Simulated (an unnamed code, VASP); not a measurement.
# Two plane-wave programs on GaP

```xyz
4
Lattice="3.8811 0.0000 0.0000 -1.9405 3.3611 0.0000 0.0000 0.0000 18.2908" Properties=species:S:1:pos:R:3 pbc="T T T"
Ga    0.0000    2.2408    4.8954
Ga    1.9405    1.1204    8.9208
P     1.9405    1.1204    4.5000
P     0.0000    2.2408    8.5254
```

Alike in both runs: task single point; functional PBE; dispersion D3(BJ); k mesh 9 × 9 × 1; occupations gaussian, width 0.05 eV; no spin polarisation.

|  | VASP | unnamed code |
| --- | --- | --- |
| version | VASP 6.6.1 | unnamed code |
| potentials or method | VASP PAW PBE potentials, release 64 (Ga_d, P), cutoff 400 eV | scalar-relativistic, plane waves, PAW |
| valence electrons in the cell | 36 | 36 |

```tsv
	VASP	unnamed code	unnamed code less VASP
gap on the k mesh at the Fermi level (eV)	0.85	0.84	-0.014
least direct gap on the mesh (eV)	1.17	1.17	-0.004
rms of the force components (eV/Å)	0.060	0.059	-0.0010
```

Run times:

|  | VASP | unnamed code |
| --- | --- | --- |
| wall time | not given | 6.6 s |
| run on | 1 core | 1 thread |
| processor | Intel Xeon 6975P-C (Granite Rapids) | Arm Neoverse V2 |
| launch command | `mpirun -np 1 vasp_std > vasp.out` | `dft run input.yaml --threads 1 --pin off --max-ram 3072MiB --backend cpu --events-out ev --progress --plain --runs-dir out` |

Each time is that of a single run on a shared host, so it is rough. A run may also have computed things that aren't shown. The unnamed code was a development build. These times show the scale of the cost.
